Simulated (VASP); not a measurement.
# BP in VASP: further runs

Runs on BP. Level: LDA. Tasks: single point.

Program: VASP 6.6.1. These are calculated values, not measurements. Logs are shortened: lines on timing, memory, paths and dates and some standing lists are left out, and cuts for length are marked.

## (1) The cell of the first run

The cell holds a slab with vacuum, 2 atoms: a = 3.125 Å, b = 3.125 Å, c = 28.000 Å, α = 90.00°, β = 90.00°, γ = 120.00°.

## (2) Single point, LDA

Input file INCAR:

```
SYSTEM = BP
PREC = Accurate
ENCUT = 420
EDIFF = 1E-6
ISMEAR = 0
SIGMA = 0.02
LREAL = .FALSE.
LASPH = .TRUE.
NELM = 120
ALGO = Normal
ISIF = 2
LWAVE = .FALSE.
LCHARG = .FALSE.
LDIPOL = .TRUE.
IDIPOL = 3
DIPOL = 0.5 0.5 0.500
NBANDS = 11
GGA_COMPAT = .FALSE.
NELMDL = -8
```

Input file KPOINTS:

```
regular mesh
0
G
  12 12 1
  0 0 0
```

Input file POSCAR:

```
BP
1.0
    3.1250000000      0.0000000000      0.0000000000
   -1.5625000000      2.7063293868      0.0000000000
    0.0000000000      0.0000000000     28.0000000000
B P
1 1
Direct
    0.3333333333      0.6666666667      0.5051071429
    0.6666666667      0.3333333333      0.4948928571
```

Potentials or basis: VASP PAW LDA potentials, release 64 (B, P).

Started as:

```console
> cat potpaw_LDA.64/B/POTCAR potpaw_LDA.64/P/POTCAR > POTCAR
> mpirun -np 1 vasp_std > vasp.out
```

OUTCAR:

```text
SYSTEM = BP
   PREC = Accurate
   ENCUT = 420
   EDIFF = 1E-6
   ISMEAR = 0
   LREAL = .FALSE.
   LASPH = .TRUE.
   NELM = 120
   ISIF = 2
   NELMDL = -8

 ion  position               nearest neighbor table
   1  0.333  0.667  0.505-   2 1.83   2 1.83   2 1.83
   2  0.667  0.333  0.495-   1 1.83   1 1.83   1 1.83

  LATTYP: Found a hexagonal cell.
 ALAT       =     3.1250000000
 C/A-ratio  =     8.9600000000

  Lattice vectors:

 A1 = (   3.1250000000,   0.0000000000,   0.0000000000)
 A2 = (  -1.5625000000,   2.7063293868,   0.0000000000)
 A3 = (   0.0000000000,   0.0000000000,  28.0000000000)

Analysis of symmetry for initial positions (statically):
=====================================================================
 Subroutine PRICEL returns:
 Original cell was already a primitive cell.

 Routine SETGRP: Setting up the symmetry group for a
 hexagonal supercell.

 Subroutine GETGRP returns: Found  6 space group operations
 (whereof  6 operations were pure point group operations)
 out of a pool of 24 trial point group operations.

The static configuration has the point symmetry C_3v.

Analysis of symmetry for dynamics (positions and initial velocities):
=====================================================================
 Subroutine PRICEL returns:
 Original cell was already a primitive cell.

 Routine SETGRP: Setting up the symmetry group for a
 hexagonal supercell.

 Subroutine GETGRP returns: Found  6 space group operations
 (whereof  6 operations were pure point group operations)
 out of a pool of 24 trial point group operations.

The dynamic configuration has the point symmetry C_3v.

 Subroutine INISYM returns: Found  6 space group operations
 (whereof  6 operations are pure point group operations),
 and found     1 'primitive' translations

----------------------------------------------------------------------------------------

                                     Primitive cell

  volume of cell :     236.8038

  direct lattice vectors                    reciprocal lattice vectors
     3.125000000  0.000000000  0.000000000     0.320000000  0.184752086  0.000000000
    -1.562500000  2.706329387  0.000000000     0.000000000  0.369504172  0.000000000
     0.000000000  0.000000000 28.000000000     0.000000000  0.000000000  0.035714286

  length of vectors
     3.125000000  3.125000000 28.000000000     0.369504172  0.369504172  0.035714286

  position of ions in fractional coordinates (direct lattice)
     0.333333333  0.666666667  0.505107143
     0.666666667  0.333333333  0.494892857

  ion indices of the primitive-cell ions
   primitive index   ion index
                 1           1
                 2           2

----------------------------------------------------------------------------------------

 KPOINTS: regular mesh

Automatic generation of k-mesh.
 Grid dimensions read from file:
 generate k-points for:   12   12    1

 Generating k-lattice:

  Cartesian coordinates                     Fractional coordinates (reciprocal lattice)
     0.026666667  0.015396007  0.000000000     0.083333333  0.000000000  0.000000000
     0.000000000  0.030792014  0.000000000     0.000000000  0.083333333  0.000000000
     0.000000000  0.000000000  0.035714286     0.000000000  0.000000000  1.000000000

  Length of vectors
     0.030792014  0.030792014  0.035714286

  Shift w.r.t. Gamma in fractional coordinates (k-lattice)
     0.000000000  0.000000000  0.000000000

 Subroutine IBZKPT returns following result:
 ===========================================

 Found     19 irreducible k-points:

 Following reciprocal coordinates:
            Coordinates               Weight
  0.000000  0.000000  0.000000      1.000000
  0.083333  0.000000  0.000000      6.000000
  0.166667  0.000000  0.000000      6.000000
  0.250000  0.000000  0.000000      6.000000
  0.333333  0.000000  0.000000      6.000000
  0.416667  0.000000  0.000000      6.000000
[... 11 lines left out ...]
  0.333333  0.250000  0.000000     12.000000
  0.333333  0.333333  0.000000      2.000000
   k-points           NKPTS =     19   k-points in BZ     NKDIM =     19   number of bands    NBANDS=     11
   number of dos      NEDOS =    301   number of ions     NIONS =      2
   total plane-waves  NPLWV = 110592
   dimension x,y,z NGX =    24 NGY =   24 NGZ =  192
   dimension x,y,z NGXF=    48 NGYF=   48 NGZF=  384
   ions per type =               1   1
   NGX,Y,Z   is equivalent  to a cutoff of  12.77, 12.77, 11.40 a.u.
   NGXF,Y,Z  is equivalent  to a cutoff of  25.54, 25.54, 22.80 a.u.
 SYSTEM =  BP
   PREC   = accura    normal or accurate (medium, high low for compatibility)
   ISTART =      0    job   : 0-new  1-cont  2-samecut
   ICHARG =      2    charge: 1-file 2-atom 10-const
   ISPIN  =      1    spin polarized calculation?
   LNONCOLLINEAR =      F non collinear calculations
   LSORBIT =      F    spin-orbit coupling
   LASPH  =      T    aspherical Exc in radial PAW
   ENCUT  =  420.0 eV  30.87 Ry    5.56 a.u.   5.22  5.22 46.79*2*pi/ulx,y,z
   NELM   =    120;   NELMIN=  2; NELMDL= -8     # of ELM steps
   EDIFF  = 0.1E-05   stopping-criterion for ELM
   LREAL  =      F    real-space projection
   EDIFFG = 0.1E-04   stopping-criterion for IOM
   NSW    =      0    number of steps for IOM
   IBRION =     -1    ionic relax: 0-MD 1-quasi-New 2-CG
   NFREE  =      0    steps in history (QN), initial steepest desc. (CG)
   ISIF   =      2    stress and relaxation
   ISYM   =      2    0-nonsym 1-usesym 2-fastsym
   POTIM  = 0.5000    time-step for ionic-motion
   TEBEG  =    0.0;   TEEND  =   0.0 temperature during run
   PSTRESS=    0.0 pullay stress
   NELECT =       8.0000    total number of electrons
   NUPDOWN=      -1.0000    fix difference up-down
   EMIN   =  10.00;   EMAX   =-10.00  energy-range for DOS
   EFERMI =   0.00;   METHOD = LEGACY
   ISMEAR =     0;   SIGMA  =   0.02  broadening in eV -4-tet -1-fermi 0-gaus
   EFERMI_NEDOS =   21; number of points for ismear=-14 and -15
   IALGO  =     38    algorithm
   IMIX   =      4    mixing-type and parameters
     AMIX     =   0.40;   BMIX     =  1.00
     AMIX_MAG =   1.60;   BMIX_MAG =  1.00
  volume/ion in A,a.u.               =     118.40       799.02
  Fermi-wavevector in a.u.,A,eV,Ry     =   0.529227  1.000094  3.810735  0.280081
  Thomas-Fermi vector in A             =   1.551225
   LORBIT       =      0    0 simple, 1 ext, 2 COOP (PROOUT), +10 PAW based schemes
   GGA     = CA    functional components
   LHFCALC =     F    Hartree Fock is set to
   AEXX    =    0.0000 exact exchange contribution
   IVDW    =     0    specifies the selected vdW correction
   LEPSILON=     F    determine dielectric tensor
   LRPA    =     F    only Hartree local field effects (RPA)
 non-spin polarized calculation
 Gauss-broadening in eV      SIGMA  =   0.02
  energy-cutoff  :      420.00
  volume of cell :      236.80
 maximum number of plane-waves:      4655
 NGX is ok and might be reduce to    24
   NGX = 11   NGY = 11   NGZ = 93

 number of electron       7.9999999 magnetization

 dipolmoment           0.000000      0.000000      0.006324 electrons x Angstroem

 Free energy of the ion-electron system (eV)
  ---------------------------------------------------
  ext. energy  EPLUGINS =         0.00000000
  ---------------------------------------------------
  free energy    TOTEN  =       -13.20702796 eV

  energy without entropy =      -13.20702796  energy(sigma->0) =      -13.20702796

 E-fermi :  -3.9935     XC(G=0):  -1.6194

 val. band max:       -4.1090603979   @ k =   0.3333   0.3333   0.0000
 cond. band min:      -3.1564449854   @ k =   0.3333   0.3333   0.0000
 fundamental gap:      0.9526154125
 Fermi energy:        -3.9934762700

 k-point     1 :       0.0000    0.0000    0.0000
  band No.  band energies     occupation
      1     -17.8975      2.00000
      2      -8.4666      2.00000
      3      -5.2715      2.00000
      4      -5.2715      2.00000
      5      -0.7970      0.00000
      6       0.9545      0.00000
      7       1.0194      0.00000
      8       1.0194      0.00000
      9       1.1993      0.00000
     10       1.6107      0.00000
     11       1.6998      0.00000

 k-point     2 :       0.0833    0.0000    0.0000
  band No.  band energies     occupation
      1     -17.7846      2.00000
      2      -8.3461      2.00000
      3      -5.8290      2.00000
      4      -5.4975      2.00000
      5      -0.6864      0.00000
      6       0.8305      0.00000
      7       1.0955      0.00000
      8       1.3441      0.00000
      9       1.4729      0.00000
     10       1.7559      0.00000
     11       1.8511      0.00000

 k-point     3 :       0.1667    0.0000    0.0000
  band No.  band energies     occupation
      1     -17.4484      2.00000
      2      -7.9890      2.00000
      3      -7.1506      2.00000
      4      -6.0136      2.00000
      5      -0.4104      0.00000
      6       0.4496      0.00000
      7       1.5116      0.00000
      8       1.7666      0.00000
      9       2.1763      0.00000
     10       2.2196      0.00000
     11       2.6568      0.00000
[... 197 lines left out ...]
 k-point    18 :       0.3333    0.2500    0.0000
  band No.  band energies     occupation
      1     -14.4184      2.00000
      2     -11.7855      2.00000
      3      -9.8932      2.00000
      4      -4.6067      2.00000
      5      -2.7376      0.00000
      6       2.1148      0.00000
      7       3.2668      0.00000
      8       4.3238      0.00000
      9       5.4874      0.00000
     10       6.2294      0.00000
     11       6.4832      0.00000

 k-point    19 :       0.3333    0.3333    0.0000
  band No.  band energies     occupation
      1     -14.1200      2.00000
      2     -11.8333      2.00000
      3     -10.4042      2.00000
      4      -4.1091      2.00000
      5      -3.1564      0.00000
      6       1.8127      0.00000
      7       4.0336      0.00000
      8       4.9291      0.00000
      9       5.9868      0.00000
     10       6.8907      0.00000
     11       7.1135      0.00000

------------------------ aborting loop because EDIFF is reached ----------------------------------------

 vacuum level on the upper side and lower side of the slab       (xc-potential included)         0.059        -0.074

  FORCE on cell =-STRESS in cart. coord.  units (eV):
  Direction    XX          YY          ZZ          XY          YZ          ZX
  --------------------------------------------------------------------------------------
  -------------------------------------------------------------------------------------
  Total        1.3733819      1.3733819     -0.2485750      0.0000000      0.0000000      0.0000000
  in kB        9.2920854      9.2920854     -1.6818194      0.0000000      0.0000000      0.0000000
  external PRESSURE =       5.6341171 kB  Pullay stress =       0.0000000 kB

 VOLUME and BASIS-vectors are now :
 -----------------------------------------------------------------------------
  energy-cutoff  :      420.00
  volume of cell :      236.80
      direct lattice vectors                 reciprocal lattice vectors
     3.125000000  0.000000000  0.000000000     0.320000000  0.184752086  0.000000000
    -1.562500000  2.706329387  0.000000000     0.000000000  0.369504172  0.000000000
     0.000000000  0.000000000 28.000000000     0.000000000  0.000000000  0.035714286

 POSITION                                       TOTAL-FORCE (eV/Angst)
 -----------------------------------------------------------------------------------
     -0.00000      1.80422     14.14300        -0.000000     -0.000000     -0.853668
      1.56250      0.90211     13.85700         0.000000      0.000000      0.853668
 -----------------------------------------------------------------------------------
    total drift:                               -0.000000      0.000000      0.000070

  FREE ENERGIE OF THE ION-ELECTRON SYSTEM (eV)
  ---------------------------------------------------
  free  energy   TOTEN  =       -13.2070279604 eV

  energy  without entropy=      -13.2070279604  energy(sigma->0) =      -13.20702796

 vacuum level on the upper side and lower side of the slab         1.265         1.129
```

It took 68 s on 1 thread of Intel Xeon (Emerald Rapids), shared host; peak memory 0.26 GiB.

Results:

| Item | Value |
| --- | --- |
| Free energy | -13.2070 eV |
| Largest force | 0.854 eV/Å |
| Band gap on the k mesh | 0.95 eV |

Forces on the atoms (eV/Å):
```
B    0.000  0.000 -0.854
P    0.000  0.000  0.854
```

## (3) Single point, LDA

This run uses another cell than the first one.

Input file INCAR:

```
SYSTEM = BP
PREC = Accurate ; ENCUT = 420
EDIFF = 1E-6 ; ISMEAR = 0
SIGMA = 0.02 ; LREAL = .False.
LASPH = .True. ; NELM = 120
ALGO = Normal ; ISIF = 2
LWAVE = .False. ; LCHARG = .False.
LDIPOL = .True. ; IDIPOL = 3
DIPOL = 0.5 0.5 0.500 ; NBANDS = 11
GGA_COMPAT = .False. ; NELMDL = -8
```

Input file KPOINTS:

```
regular mesh
0
Gamma
  12 12 1
  0 0 0
```

Input file POSCAR:

```
BP
1.0
    3.3700000000      0.0000000000      0.0000000000
   -1.6850000000      2.9185056107      0.0000000000
    0.0000000000      0.0000000000     28.0000000000
B P
1 1
Direct
    0.3333333333      0.6666666667      0.5076607143
    0.6666666667      0.3333333333      0.4923392857
```

Potentials or basis: VASP PAW LDA potentials, release 64 (B, P).

Started as:

```console
> cat potpaw_LDA.64/B/POTCAR potpaw_LDA.64/P/POTCAR > POTCAR
> mpirun -np 1 vasp_std > vasp.out
```

OUTCAR:

```text
SYSTEM = BP
   PREC = Accurate
   ENCUT = 420
   EDIFF = 1E-6
   ISMEAR = 0
   LREAL = .False.
   LASPH = .True.
   NELM = 120
   ISIF = 2
   NELMDL = -8

 ion  position               nearest neighbor table
   1  0.333  0.667  0.508-   2 1.99   2 1.99   2 1.99
   2  0.667  0.333  0.492-   1 1.99   1 1.99   1 1.99

  LATTYP: Found a hexagonal cell.
 ALAT       =     3.3700000000
 C/A-ratio  =     8.3086053412

  Lattice vectors:

 A1 = (   3.3700000000,   0.0000000000,   0.0000000000)
[... 452 lines left out ...]

  FORCE on cell =-STRESS in cart. coord.  units (eV):
  Direction    XX          YY          ZZ          XY          YZ          ZX
  --------------------------------------------------------------------------------------
  -------------------------------------------------------------------------------------
  Total       -5.3125689     -5.3125689     -0.7682172      0.0000000      0.0000000      0.0000000
  in kB      -30.9077001    -30.9077001     -4.4693686      0.0000000      0.0000000      0.0000000
  external PRESSURE =     -22.0949229 kB  Pullay stress =       0.0000000 kB

 VOLUME and BASIS-vectors are now :
 -----------------------------------------------------------------------------
  energy-cutoff  :      420.00
  volume of cell :      275.39
      direct lattice vectors                 reciprocal lattice vectors
     3.370000000  0.000000000  0.000000000     0.296735905  0.171320555  0.000000000
    -1.685000000  2.918505611  0.000000000     0.000000000  0.342641109  0.000000000
     0.000000000  0.000000000 28.000000000     0.000000000  0.000000000  0.035714286

 POSITION                                       TOTAL-FORCE (eV/Angst)
 -----------------------------------------------------------------------------------
     -0.00000      1.94567     14.21450         0.000000     -0.000000     -1.781271
      1.68500      0.97284     13.78550        -0.000000      0.000000      1.781271
 -----------------------------------------------------------------------------------
    total drift:                                0.000000      0.000000      0.000048

  FREE ENERGIE OF THE ION-ELECTRON SYSTEM (eV)
  ---------------------------------------------------
  free  energy   TOTEN  =       -12.6713580225 eV

  energy  without entropy=      -12.6713580225  energy(sigma->0) =      -12.67135802

 vacuum level on the upper side and lower side of the slab         1.048         1.116
```

OSZICAR:

```text
N       E                     dE             d eps       ncg     rms          rms(c)
DAV:   1     0.453079063568E+02    0.45308E+02   -0.21018E+03   418   0.385E+02
DAV:   2    -0.784427697828E+01   -0.53152E+02   -0.46623E+02   598   0.827E+01
DAV:   3    -0.130765208192E+02   -0.52322E+01   -0.52177E+01   611   0.343E+01
[... 16 lines left out ...]
DAV:  20    -0.126713240627E+02   -0.40370E-04   -0.18170E-06   586   0.389E-03    0.150E-03
DAV:  21    -0.126713418577E+02   -0.17795E-04   -0.52941E-07   605   0.205E-03    0.394E-04
DAV:  22    -0.126713534672E+02   -0.11610E-04   -0.50214E-07   564   0.167E-03    0.517E-04
DAV:  23    -0.126713572931E+02   -0.38258E-05   -0.59305E-08   611   0.711E-04    0.204E-04
DAV:  24    -0.126713580225E+02   -0.72942E-06   -0.38046E-09   651   0.243E-04
   1 F= -.12671358E+02 E0= -.12671358E+02  d E =-.602503E-28
```

stdout:

```text
POSCAR found type information on POSCAR B P
 POSCAR found :  2 types and       2 ions
 scaLAPACK will be used
 LDA part: xc-table for (Slater(with rela. corr.)+CA(PZ))
 , standard interpolation
 POSCAR, INCAR and KPOINTS ok, starting setup
 FFT: planning ... GRIDC
 FFT: planning ... GRID_SOFT
 FFT: planning ... GRID
 WAVECAR not read
 entering main loop
```

Run time: 90 s. Hardware: 1 thread of Intel Xeon 8481C, shared host; peak memory 0.26 GiB.

Results:

* Free energy: -12.6714 eV
* Largest force: 1.781 eV/Å
* Band gap on the k mesh: 1.17 eV

Forces on the atoms (eV/Å):
```
B    0.000  0.000 -1.781
P    0.000  0.000  1.781
```

## (4) Single point, LDA

This run uses another cell than the first one.

Input file INCAR:

```
  PREC = Accurate
  ENCUT = 420
  EDIFF = 1E-6
  ISMEAR = 0
  SIGMA = 0.02
  LREAL = False
  LASPH = True
  NELM = 120
  ALGO = Normal
  ISIF = 2
  LWAVE = False
  LCHARG = False
  LDIPOL = True
  IDIPOL = 3
  DIPOL = 0.5 0.5 0.500
  NBANDS = 11
  GGA_COMPAT = False
  NELMDL = -8
```

Input file KPOINTS:

```
regular mesh
0
Gamma
  12 12 1
```

Input file POSCAR:

```
BP
1.0
    3.0630000000      0.0000000000      0.0000000000
   -1.5315000000      2.6526358118      0.0000000000
    0.0000000000      0.0000000000     28.0000000000
B P
1 1
Direct
    0.3333333333      0.6666666667      0.5051071429
    0.6666666667      0.3333333333      0.4948928571
```

Started as:

```console
> cat potpaw_LDA.64/B/POTCAR potpaw_LDA.64/P/POTCAR > POTCAR
> mpirun -np 1 vasp_std > vasp.out
```

Run time: 61 s. Hardware: 1 thread of Intel Xeon 8481C, shared host; peak memory 0.22 GiB.

Results (log left out):

| Item | Value |
| --- | --- |
| Free energy | -13.1071 eV |
| Largest force | 0.698 eV/Å |
| Band gap on the k mesh | 0.90 eV |

Forces on the atoms (eV/Å):
```
B    0.000  0.000 -0.698
P    0.000  0.000  0.698
```

Levels at points of the mesh, in eV from the valence-band top:
```tsv
k point	band 1	band 2	band 3	band 4	band 5	band 6	band 7	band 8	band 9
(0.00, 0.00, 0.00)	-14.12	-4.63	-1.11	-1.11	3.16	4.96	5.20	5.32	5.32
(0.50, 0.00, 0.00)	-10.87	-8.52	-3.37	-1.13	1.27	3.53	8.05	8.69	10.00
```

## (5) Overview

| cell | gap on the mesh (eV) | largest force (eV/Å) |
| --- | --- | --- |
| a = 3.125, b = 3.125, c = 28.000 Å, angles 90.0, 90.0, 120.0°, 2 atoms, atomic positions A | 0.95 | 0.85 |
| a = 3.370, b = 3.370, c = 28.000 Å, angles 90.0, 90.0, 120.0°, 2 atoms, atomic positions B | 1.17 | 1.78 |
| a = 3.063, b = 3.063, c = 28.000 Å, angles 90.0, 90.0, 120.0°, 2 atoms, atomic positions A | 0.90 | 0.70 |

Alike in all rows: task single point; level LDA; potentials or basis VASP PAW LDA potentials, release 64 (B, P); no spin polarisation; k mesh 12 × 12 × 1; cutoff (eV) 420; smearing gaussian 0.02 eV.

Total energies depend on the potentials used, so only differences within one code and one set of settings carry meaning.
